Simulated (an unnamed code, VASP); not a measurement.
B3C2Br: VASP beside the unnamed code

```
CELL_PARAMETERS angstrom
2.73601 0.00000 0.00000
-1.36800 2.36945 0.00000
0.00000 0.00000 10.94247
ATOMIC_POSITIONS crystal
B 0.66667 0.33333 0.35857
B 0.33333 0.66667 0.64143
B 0.00000 0.00000 0.50000
C 0.66667 0.33333 0.63675
C 0.33333 0.66667 0.36325
Br 0.00000 0.00000 0.00000
```

Change from the starting cell: species swapped into the Li3LaBi2 type (P-3m1, No. 164).

Alike in both runs: functional PBE; k mesh 6 × 6 × 4; occupations gaussian, width 0.1 eV; no spin polarisation.

The unnamed code relaxed the structure, and its values are those at the end. VASP's run is a single point on that final structure, the one shown.

|  | VASP | unnamed code |
| --- | --- | --- |
| version | VASP 6.6.1 | unnamed code |
| potentials or method | VASP PAW PBE potentials, release 64 (B, C, Br) | scalar-relativistic, plane waves, PAW |
| plane-wave cutoff (eV) | 520 | 420 |
| valence electrons in the cell | 24 | 24 |

```tsv
	VASP	unnamed code	unnamed code less VASP
gap on the k mesh at the Fermi level (eV)	none	none	-
pressure (GPa)	0.2	0.1	-0.07
rms of the force components (eV/Å)	0.006	0.006	-0.0004
```

A gap of «none» marks a metal or a gap that the smearing closes.

The k mesh is coarse, so the values compare programs but aren't converged.

How long it took:

- unnamed code: 60 s of wall time on 1 thread of an Arm Neoverse V2, started by `dft run input.yaml --threads 1 --pin off --max-ram 2560MiB --backend cpu --events-out ev --progress --plain --runs-dir out`.

Each run was timed once on a host shared with other jobs, which can slow it. The unnamed code's time covers its whole relaxation, of 27 steps. The unnamed code was a development build.
